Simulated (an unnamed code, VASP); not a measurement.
## Al2C3 in VASP and in the unnamed code

File INCAR:

```
SYSTEM = Al2C3
ALGO = Normal
EDIFF = 1E-7
EDIFFG = -0.04
ENCUT = 910
GGA = PE
GGA_COMPAT = .FALSE.
IBRION = 2
ISIF = 3
ISMEAR = 0
LASPH = .TRUE.
LCHARG = .FALSE.
LREAL = .FALSE.
LWAVE = .FALSE.
NELM = 120
NELMIN = 4
NSW = 90
PREC = Accurate
SIGMA = 0.1
```

File KPOINTS:

```
k-points
0
G
  6 6 4
  0 0 0
```

Contents of POSCAR:

```
Al2C3
1.0
    4.3383396600      0.0000000000      0.0000000000
   -2.1691698300      3.7571123500      0.0000000000
    0.0000000000      0.0000000000      4.7774134100
Al C
2 3
Direct
    0.0000000000      0.0000000000      0.7629886600
    0.0000000000      0.0000000000      0.2370113400
    0.5000000000      0.0000000000      0.0000000000
    0.0000000000      0.5000000000      0.0000000000
    0.5000000000      0.5000000000      0.0000000000
```

Input for the unnamed code:

```yaml
crystal:
  lattice:
    - [4.33833966, 0.0, 0.0]
    - [-2.16916983, 3.75711235, 0.0]
    - [0.0, 0.0, 4.77741341]
  atoms:
    - { symbol: Al, position: [0.0, 0.0, 0.76298866] }
    - { symbol: Al, position: [0.0, 0.0, 0.23701134] }
    - { symbol: C, position: [0.5, 0.0, 0.0] }
    - { symbol: C, position: [0.0, 0.5, 0.0] }
    - { symbol: C, position: [0.5, 0.5, 0.0] }
basis:
  ecutwfc: 420
kpoints:
  mp_grid: { grid: [6, 6, 4] }
hamiltonian:
  xc: pbe
scf:
  occupations: { method: gaussian, width: 0.1 }
  lower_state_search: "off"
output:
  forces: true
  stress: true
  eigenvalues: true
relax:
  adjacent_minimum: "off"
  f_tol: 0.04
  max_steps: 70
  cell: { stress_tol: 0.4 }
```

Alike in both runs: task relaxation of cell and atoms; functional PBE; k mesh 6 × 6 × 4; occupations gaussian, width 0.1 eV; no spin polarisation.

|  | VASP | unnamed code |
| --- | --- | --- |
| version | VASP 6.6.1 | unnamed code |
| potentials or method | VASP PAW PBE potentials, release 64 (Al, C_h), cutoff 910 eV | scalar-relativistic, plane waves, PAW |
| valence electrons in the cell | 18 | 18 |

```tsv
	VASP	unnamed code	unnamed code less VASP
gap on the k mesh at the Fermi level, each at its own relaxed structure (eV)	none	none	-
relaxed volume (Å³/atom)	11.51	11.96	+0.453
relaxed cell length with the largest relative difference (Å)	3.506	3.640	+0.1342
```

A gap of «none» marks a metal or a gap that the smearing closes.

Noted on VASP's run: the cutoff is short for stress, so the pressure is rough; the volume moved by over 15 %.

How long it took:

|  | VASP | unnamed code |
| --- | --- | --- |
| wall time | not given | 29 s |
| run on | 1 core | 1 thread |
| processor | Intel Xeon Platinum 8259CL (Skylake/Cascade Lake) | Intel Xeon at 2.7 GHz |
| launch command | `mpirun -np 1 vasp_std > vasp.out` | `dft run input.yaml --threads 1 --pin off --max-ram 2560MiB --backend cpu --events-out ev --progress --plain --runs-dir out` |

Each run was timed once on a host shared with other jobs, which can slow it. The unnamed code's time covers its whole relaxation, of 11 steps. The unnamed code was a development build.
